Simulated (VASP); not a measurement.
Hf, 1 atom in the cell. The structure is cubic, space group Im-3m (No. 229). The conventional cell has a = 3.137 Å, b = 3.137 Å, c = 3.137 Å, α = 90.00°, β = 90.00°, γ = 90.00°. Hf (site symmetry m-3m) has 14 Hf at 2.72 to 3.14 Å within 3.6 Å. This isn't the form of Hf at room conditions, which is hcp.

```yaml
Program: VASP 6.6.1
Task: relaxation of cell and atoms
Functional: PBEsol
Dispersion: D3(BJ)
Potentials_or_basis: VASP PAW PBE potentials, release 64 (Hf_pv)
Cutoff: 500 eV
k_mesh: 18 × 18 × 18
Occupations: gaussian, width 0.1 eV
Spin: no spin polarisation
Target_pressure: 75 GPa
Dipole_correction: no
Further_INCAR_settings: ALGO = Normal; EDIFF = 1e-07; IBRION = 2; EDIFFG = -0.004; NSW = 70; ISIF = 3
```

Potentials or basis: VASP PAW PBE potentials, release 64 (Hf_pv).

Command:

```bash
$ cat potpaw_PBE.64/Hf_pv/POTCAR > POTCAR
$ mpirun -np 1 vasp_std > vasp.out
```

Hardware: 1 thread of Intel Xeon 8481C, on a shared host.

Q: How long does it take, and how much memory?

A: Wall time 61 s on 1 thread of Intel Xeon 8481C (shared host), peak memory 0.17 GiB. Counts: scf iterations 41, k points 195, ion steps 5.
